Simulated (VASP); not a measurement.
# MgRe (Pmmm) in VASP: single point with PBE

Aim: the single point of MgRe with PBE.

Program: VASP 6.6.1. These are calculated values, not measurements. Logs are shortened: lines on timing, memory, paths and dates and some standing lists are left out, and cuts for length are marked.

### Step 1. The cell of the first run

Symmetry: Pmmm, No. 47, orthorhombic system. The conventional cell has a = 2.617 Å, b = 2.694 Å, c = 4.873 Å, α = 90.00°, β = 90.00°, γ = 90.00°. Within 3.5 Å of Mg (site symmetry mmm) lie 4 Mg at 2.62 to 2.69 Å and 4 Re at 2.78 Å. Within 3.5 Å of Re (site symmetry mmm) lie 4 Re at 2.62 to 2.69 Å and 4 Mg at 2.78 Å.

The cell was generated, and may not be a known phase.

### Step 2. Single point, PBE

File INCAR:

```
SYSTEM = MgRe
PREC = Accurate
ENCUT = 600
EDIFF = 1E-6
ISMEAR = 0
SIGMA = 0.2
LREAL = .FALSE.
LASPH = .TRUE.
NELM = 120
ALGO = Normal
ISIF = 2
LWAVE = .FALSE.
LCHARG = .FALSE.
GGA = PE
NBANDS = 12
GGA_COMPAT = .FALSE.
```

File KPOINTS:

```
regular mesh
0
G
  8 6 4
  0 0 0
```

File POSCAR:

```
MgRe
1.0
    2.6941219949      0.0000000000      0.0000000000
    0.0000000000      2.6171375819      0.0000000000
    0.0000000000      0.0000000000      4.8731673802
Mg Re
1 1
Direct
    0.5000000000      0.0000000000      0.5000000000
    0.0000000000      0.0000000000      0.0000000000
```

Potentials or basis: VASP PAW PBE potentials, release 64 (Mg, Re).

Run with:

```sh
> cat potpaw_PBE.64/Mg/POTCAR potpaw_PBE.64/Re/POTCAR > POTCAR
> mpirun -np 1 vasp_std > vasp.out
```

OUTCAR:

```text
SYSTEM = MgRe
   PREC = Accurate
   ENCUT = 600
   EDIFF = 1E-6
   ISMEAR = 0
   LREAL = .FALSE.
   LASPH = .TRUE.
   NELM = 120
   ISIF = 2
   GGA = PE

 ion  position               nearest neighbor table
   1  0.500  0.000  0.500-   2 2.78   2 2.78   2 2.78   2 2.78
   2  0.000  0.000  0.000-   1 2.78   1 2.78   1 2.78   1 2.78

  LATTYP: Found a simple orthorhombic cell.
 ALAT       =     2.6171375819
 B/A-ratio  =     1.0294155009
 C/A-ratio  =     1.8620218570

  Lattice vectors:

 A1 = (   0.0000000000,  -2.6171375819,   0.0000000000)
 A2 = (   2.6941219949,   0.0000000000,   0.0000000000)
 A3 = (   0.0000000000,   0.0000000000,   4.8731673802)

Analysis of symmetry for initial positions (statically):
=====================================================================
 Subroutine PRICEL returns:
 Original cell was already a primitive cell.

 Routine SETGRP: Setting up the symmetry group for a
 simple orthorhombic supercell.

 Subroutine GETGRP returns: Found  8 space group operations
 (whereof  8 operations were pure point group operations)
 out of a pool of  8 trial point group operations.

The static configuration has the point symmetry D_2h.

Analysis of symmetry for dynamics (positions and initial velocities):
=====================================================================
 Subroutine PRICEL returns:
 Original cell was already a primitive cell.

 Routine SETGRP: Setting up the symmetry group for a
 simple orthorhombic supercell.

 Subroutine GETGRP returns: Found  8 space group operations
 (whereof  8 operations were pure point group operations)
 out of a pool of  8 trial point group operations.

The dynamic configuration has the point symmetry D_2h.

 Subroutine INISYM returns: Found  8 space group operations
 (whereof  8 operations are pure point group operations),
 and found     1 'primitive' translations

----------------------------------------------------------------------------------------

                                     Primitive cell

  volume of cell :      34.3602

  direct lattice vectors                    reciprocal lattice vectors
     2.694121995  0.000000000  0.000000000     0.371178440  0.000000000  0.000000000
     0.000000000  2.617137582  0.000000000     0.000000000  0.382096840  0.000000000
     0.000000000  0.000000000  4.873167380     0.000000000  0.000000000  0.205205346

  length of vectors
     2.694121995  2.617137582  4.873167380     0.371178440  0.382096840  0.205205346

  position of ions in fractional coordinates (direct lattice)
     0.500000000  0.000000000  0.500000000
     0.000000000  0.000000000  0.000000000

  ion indices of the primitive-cell ions
   primitive index   ion index
                 1           1
                 2           2

----------------------------------------------------------------------------------------

 KPOINTS: regular mesh

Automatic generation of k-mesh.
 Grid dimensions read from file:
 generate k-points for:    8    6    4

 Generating k-lattice:

  Cartesian coordinates                     Fractional coordinates (reciprocal lattice)
     0.046397305  0.000000000  0.000000000     0.125000000  0.000000000  0.000000000
     0.000000000  0.063682807  0.000000000     0.000000000  0.166666667  0.000000000
     0.000000000  0.000000000  0.051301337     0.000000000  0.000000000  0.250000000

  Length of vectors
     0.046397305  0.063682807  0.051301337

  Shift w.r.t. Gamma in fractional coordinates (k-lattice)
     0.000000000  0.000000000  0.000000000

 Subroutine IBZKPT returns following result:
 ===========================================

 Found     60 irreducible k-points:

 Following reciprocal coordinates:
            Coordinates               Weight
  0.000000  0.000000  0.000000      1.000000
  0.125000  0.000000  0.000000      2.000000
  0.250000  0.000000  0.000000      2.000000
  0.375000  0.000000  0.000000      2.000000
  0.500000  0.000000  0.000000      1.000000
  0.000000  0.166667  0.000000      2.000000
[... 16 lines left out ...]
  0.250000  0.000000  0.250000      4.000000
  0.375000  0.000000  0.250000      4.000000
 [... further k-points ...]
   k-points           NKPTS =     60   k-points in BZ     NKDIM =     60   number of bands    NBANDS=     12
   number of dos      NEDOS =    301   number of ions     NIONS =      2
   total plane-waves  NPLWV =  23040
   dimension x,y,z NGX =    24 NGY =   24 NGZ =   40
   dimension x,y,z NGXF=    48 NGYF=   48 NGZF=   80
   ions per type =               1   1
   NGX,Y,Z   is equivalent  to a cutoff of  14.81, 15.25, 13.65 a.u.
   NGXF,Y,Z  is equivalent  to a cutoff of  29.62, 30.49, 27.29 a.u.
 SYSTEM =  MgRe
   PREC   = accura    normal or accurate (medium, high low for compatibility)
   ISTART =      0    job   : 0-new  1-cont  2-samecut
   ICHARG =      2    charge: 1-file 2-atom 10-const
   ISPIN  =      1    spin polarized calculation?
   LNONCOLLINEAR =      F non collinear calculations
   LSORBIT =      F    spin-orbit coupling
   LASPH  =      T    aspherical Exc in radial PAW
   ENCUT  =  600.0 eV  44.10 Ry    6.64 a.u.   5.38  5.23  9.73*2*pi/ulx,y,z
   NELM   =    120;   NELMIN=  2; NELMDL= -5     # of ELM steps
   EDIFF  = 0.1E-05   stopping-criterion for ELM
   LREAL  =      F    real-space projection
   EDIFFG = 0.1E-04   stopping-criterion for IOM
   NSW    =      0    number of steps for IOM
   IBRION =     -1    ionic relax: 0-MD 1-quasi-New 2-CG
   NFREE  =      0    steps in history (QN), initial steepest desc. (CG)
   ISIF   =      2    stress and relaxation
   ISYM   =      2    0-nonsym 1-usesym 2-fastsym
   POTIM  = 0.5000    time-step for ionic-motion
   TEBEG  =    0.0;   TEEND  =   0.0 temperature during run
   PSTRESS=    0.0 pullay stress
   NELECT =       9.0000    total number of electrons
   NUPDOWN=      -1.0000    fix difference up-down
   EMIN   =  10.00;   EMAX   =-10.00  energy-range for DOS
   EFERMI =   0.00;   METHOD = LEGACY
   ISMEAR =     0;   SIGMA  =   0.20  broadening in eV -4-tet -1-fermi 0-gaus
   EFERMI_NEDOS =   21; number of points for ismear=-14 and -15
   IALGO  =     38    algorithm
   IMIX   =      4    mixing-type and parameters
     AMIX     =   0.40;   BMIX     =  1.00
     AMIX_MAG =   1.60;   BMIX_MAG =  1.00
  volume/ion in A,a.u.               =      17.18       115.94
  Fermi-wavevector in a.u.,A,eV,Ry     =   1.047460  1.979412 14.927926  1.097172
  Thomas-Fermi vector in A             =   2.182341
   LORBIT       =      0    0 simple, 1 ext, 2 COOP (PROOUT), +10 PAW based schemes
   GGA     = PE    functional components
   LHFCALC =     F    Hartree Fock is set to
   AEXX    =    0.0000 exact exchange contribution
   IVDW    =     0    specifies the selected vdW correction
   LEPSILON=     F    determine dielectric tensor
   LRPA    =     F    only Hartree local field effects (RPA)
 non-spin polarized calculation
 Gauss-broadening in eV      SIGMA  =   0.20
  energy-cutoff  :      600.00
  volume of cell :       34.36
 maximum number of plane-waves:      1162
 NGX is ok and might be reduce to    24

 number of electron       9.0000000 magnetization

 Free energy of the ion-electron system (eV)
  ---------------------------------------------------
  ext. energy  EPLUGINS =         0.00000000
  ---------------------------------------------------
  free energy    TOTEN  =       -12.45301527 eV

  energy without entropy =      -12.42863528  energy(sigma->0) =      -12.44082528

 E-fermi :   5.4347     XC(G=0): -11.1105

 val. band max:        5.3842543928   @ k =   0.3750   0.1667   0.0000
 cond. band min:       5.4812153555   @ k =   0.2500   0.5000   0.0000
 fundamental gap:      0.0969609627
 Fermi energy:         5.4347418369

 k-point     1 :       0.0000    0.0000    0.0000
  band No.  band energies     occupation
      1      -3.3011      2.00000
      2       0.3476      2.00000
      3       0.8200      2.00000
      4       3.9519      2.00000
      5       6.3493      0.00000
      6       6.8473      0.00000
      7       7.9378      0.00000
      8       8.4200      0.00000
      9      16.4989      0.00000
     10      17.7210      0.00000
     11      18.9354      0.00000
     12      20.7005      0.00000

 k-point     2 :       0.1250    0.0000    0.0000
  band No.  band energies     occupation
      1      -2.8910      2.00000
      2       0.5462      2.00000
      3       1.3337      2.00000
      4       3.4217      2.00000
      5       6.7001      0.00000
      6       6.9181      0.00000
      7       7.9221      0.00000
      8       8.0845      0.00000
      9      13.6904      0.00000
     10      19.3756      0.00000
     11      19.3956      0.00000
     12      20.4605      0.00000

 k-point     3 :       0.2500    0.0000    0.0000
  band No.  band energies     occupation
      1      -1.8113      2.00000
      2       0.9391      2.00000
      3       2.4024      2.00000
      4       2.8252      2.00000
      5       6.8951      0.00000
      6       7.0940      0.00000
      7       7.4769      0.00000
      8       8.4097      0.00000
      9      10.7712      0.00000
     10      18.0598      0.00000
     11      18.3757      0.00000
     12      20.3709      0.00000
[... 286 lines left out ...]
 k-point    23 :       0.2500    0.0000    0.2500
  band No.  band energies     occupation
      1      -1.4136      2.00000
      2       0.6795      2.00000
      3       2.1105      2.00000
      4       3.0562      2.00000
      5       5.3822      1.28997
      6       6.8948      0.00000
      7       7.0764      0.00000
      8      10.5661      0.00000
      9      12.1300      0.00000
     10      15.5623      0.00000
     11      19.3821      0.00000
     12      20.5425      0.00000

 k-point    24 :       0.3750    0.0000    0.2500
  band No.  band energies     occupation
      1      -0.1427      2.00000
      2       0.9527      2.00000
      3       2.0481      2.00000
      4       4.1521      2.00000
      5       5.7139      0.04838
      6       6.0324      0.00002
      7       7.2589      0.00000
      8       9.1168      0.00000
      9      12.4241      0.00000
     10      13.9483      0.00000
     11      17.4031      0.00000
     12      20.9418      0.00000

 [... further k-points ...]

------------------------ aborting loop because EDIFF is reached ----------------------------------------

  FORCE on cell =-STRESS in cart. coord.  units (eV):
  Direction    XX          YY          ZZ          XY          YZ          ZX
  --------------------------------------------------------------------------------------
  -------------------------------------------------------------------------------------
  Total       -0.0548335     -0.2359958     -0.0471478      0.0000000      0.0000000      0.0000000
  in kB       -2.5568281    -11.0042299     -2.1984534      0.0000000      0.0000000      0.0000000
  external PRESSURE =      -5.2531705 kB  Pullay stress =       0.0000000 kB

 VOLUME and BASIS-vectors are now :
 -----------------------------------------------------------------------------
  energy-cutoff  :      600.00
  volume of cell :       34.36
      direct lattice vectors                 reciprocal lattice vectors
     2.694121995  0.000000000  0.000000000     0.371178440  0.000000000  0.000000000
     0.000000000  2.617137582  0.000000000     0.000000000  0.382096840  0.000000000
     0.000000000  0.000000000  4.873167380     0.000000000  0.000000000  0.205205346

 POSITION                                       TOTAL-FORCE (eV/Angst)
 -----------------------------------------------------------------------------------
      1.34706      0.00000      2.43658         0.000000      0.000000      0.000000
      0.00000      0.00000      0.00000         0.000000      0.000000      0.000000
 -----------------------------------------------------------------------------------
    total drift:                               -0.000000      0.000000      0.000000

  FREE ENERGIE OF THE ION-ELECTRON SYSTEM (eV)
  ---------------------------------------------------
  free  energy   TOTEN  =       -12.4530152711 eV

  energy  without entropy=      -12.4286352827  energy(sigma->0) =      -12.44082528
```

Run time: 19 s. Hardware: 1 thread of Intel Xeon 8481C, shared host; peak memory 0.19 GiB.

What came out:

```
Free energy            : -12.4530 eV
Pressure               : -0.5 GPa
Band gap on the k mesh : zero (an odd number of electrons rules out a gap without spin polarisation)
```

Caveat: the k points lie up to 0.40 Å⁻¹ apart, too coarse for converged energies and pressures of a metal; spin-orbit coupling is left out, which moves the levels of the heavy elements.

The gap in the log of VASP goes by the Fermi energy; the results here count the filled bands.